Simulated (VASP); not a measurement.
Crystal: Cu.

```
CELL_PARAMETERS angstrom
0.00000 1.79096 1.79096
1.79096 0.00000 1.79096
1.79096 1.79096 0.00000
ATOMIC_POSITIONS crystal
Cu 0.00000 0.00000 0.00000
```

* Program: VASP 6.6.1
* Task: relaxation of cell and atoms
* Functional: LDA
* Potentials or basis: VASP PAW LDA potentials, release 64 (Cu)
* Cutoff: 600 eV
* k mesh: 20 × 20 × 20
* Occupations: gaussian, width 0.1 eV
* Spin: no spin polarisation

At the start: pressure -8.0 GPa; volume 11.49 Å³/atom.

Where does the relaxation end?

Over 6 steps the energy falls by 14.4 meV/atom and the volume is 10.94 Å³/atom (-4.8 %); space group Fm-3m (No. 225, to 0.1 Å) before and after.

Step by step:
| step | energy change (eV) | largest force (eV/Å) | pressure (GPa) | volume (Å³) |
| --- | --- | --- | --- | --- |
| 1 | 0.0000 | 0.0000 | -7.99 | 11.49 |
| 2 | -0.0064 | 0.0000 | 7.05 | 10.56 |
| 3 | -0.0144 | 0.0000 | -0.03 | 10.94 |
| 4 | -0.0144 | 0.0000 | 0.14 | 10.93 |
| 5 | -0.0144 | 0.0000 | -0.05 | 10.94 |
| 6 | -0.0144 | 0.0000 | -0.02 | 10.94 |

Final structure:
```
Cu
1.0
     0.00000    1.76195    1.76195
     1.76195    0.00000    1.76195
     1.76195    1.76195    0.00000
Cu
1
Direct
  0.00000 0.00000 0.00000
```

Cost: the LDA cell relaxation behind this took 78 s of wall time on one MPI rank of Intel Xeon 8481C. Command: `mpirun -np 1 vasp_std > vasp.out`. The host was shared with other jobs, which can slow a run.
